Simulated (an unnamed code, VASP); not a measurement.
# One calculation of WSe2, two programs

POSCAR

```
WSe2
1.0
    3.3143636060      0.0000000000      0.0000000000
   -1.6571818030      2.8703230802      0.0000000000
    0.0000000000      0.0000000000     16.6586759938
W Se
1 2
Direct
    0.0000000000      0.0000000000     -0.0030014390
    0.3333333333      0.6666666667      0.0997031696
    0.3333333333      0.6666666667      0.9002968304
```

The input INCAR.step1:

```
SYSTEM = WSe2
PREC     = Accurate       ! precision mode
ENCUT    = 520            ! plane-wave cutoff, eV
ISMEAR   = 0              ! smearing method
SIGMA    = 0.05           ! smearing width, eV
LREAL    = .FALSE.        ! projectors in reciprocal space
LASPH    = .TRUE.         ! aspherical terms in the spheres
NELM     = 60             ! most SCF steps
NBANDS   = 20             ! bands
GGA      = PE             ! functional
ALGO     = Normal         ! electronic algorithm
EDIFF    = 1E-4           ! SCF threshold, eV
LWAVE    = .TRUE.         ! write WAVECAR
LCHARG   = .FALSE.        ! write CHGCAR
```

File INCAR.step2:

```
SYSTEM = WSe2
PREC     = Accurate       ! precision mode
ENCUT    = 520            ! plane-wave cutoff, eV
EDIFF    = 1E-6           ! SCF threshold, eV
ISMEAR   = 0              ! smearing method
SIGMA    = 0.05           ! smearing width, eV
LREAL    = .FALSE.        ! projectors in reciprocal space
LASPH    = .TRUE.         ! aspherical terms in the spheres
NELM     = 60             ! most SCF steps
ALGO     = Normal         ! electronic algorithm
ISIF     = 2              ! what is computed and relaxed
LWAVE    = .FALSE.        ! write WAVECAR
LCHARG   = .FALSE.        ! write CHGCAR
METAGGA  = R2SCAN         ! meta-GGA
LMIXTAU  = .TRUE.       
NBANDS   = 20             ! bands
ISTART   = 1
```

The input KPOINTS:

```
Automatic mesh
0
G
  12 12 2
  0 0 0
```

Input for the unnamed code:

```yaml
crystal:
  lattice:
    - [3.314363606, 0.0, 0.0]
    - [-1.657181803, 2.8703230802, 0.0]
    - [0.0, 0.0, 16.6586759938]
  atoms:
    - { symbol: W, position: [0.0, 0.0, -0.003001439] }
    - { symbol: Se, position: [0.3333333333, 0.6666666667, 0.0997031696] }
    - { symbol: Se, position: [0.3333333333, 0.6666666667, 0.9002968304] }
basis:
  ecutwfc: 500
kpoints:
  mp_grid: { grid: [12, 12, 2] }
hamiltonian:
  xc: r2scan
scf:
  occupations: { method: gaussian, width: 0.05 }
output:
  forces: true
  stress: true
  eigenvalues: true
  write_density: true
  write_potential: true
  elf: true
  volumetric_format: npy
```

Change from the starting cell: all W atoms moved -0.050 Å, as atom 1 along Cartesian [0 0 1].

Alike in both runs: task single point; functional r2SCAN; k mesh 12 × 12 × 2; occupations gaussian, width 0.05 eV; no spin polarisation.

```csv
,VASP,unnamed code
version,VASP 6.6.1,unnamed code
potentials or method,"VASP PAW PBE potentials, release 64 (W_sv, Se)","scalar-relativistic, plane waves, PAW"
plane-wave cutoff (eV),520,500
valence electrons in the cell,26,46
```

```csv
,VASP,unnamed code,unnamed code less VASP
gap on the k mesh at the Fermi level (eV),1.64,1.65,+0.002
least direct gap on the mesh (eV),1.64,1.65,+0.002
rms of the force components (eV/Å),0.610,0.606,-0.0035
```

VASP's potentials were made for PBE, not for r2SCAN. Atom by atom the forces differ by 0.021 eV/Å (rms over components). VASP's potentials hold 26 valence electrons a cell and the unnamed code's 46, so a difference there can come from the potentials and not from the codes. The unnamed code's warnings: xc potential rough in thin density.

Spin-orbit coupling is off throughout.

How long it took:

|  | unnamed code | VASP |
| --- | --- | --- |
| wall time | 88 s | not given |
| run on | 1 thread | 1 core |
| processor | Intel Xeon at 2.5 GHz (Skylake/Cascade Lake) | virtual AMD Turin |
| launch command | `dft run input.yaml --threads 1 --pin off --max-ram 2560MiB --backend cpu --events-out ev --progress --plain --runs-dir out` | `mpirun -np 1 vasp_std > vasp.out` |

Each run was timed once on a shared host, so it is rough. A time includes anything else that the run computed. The unnamed code was a development build.
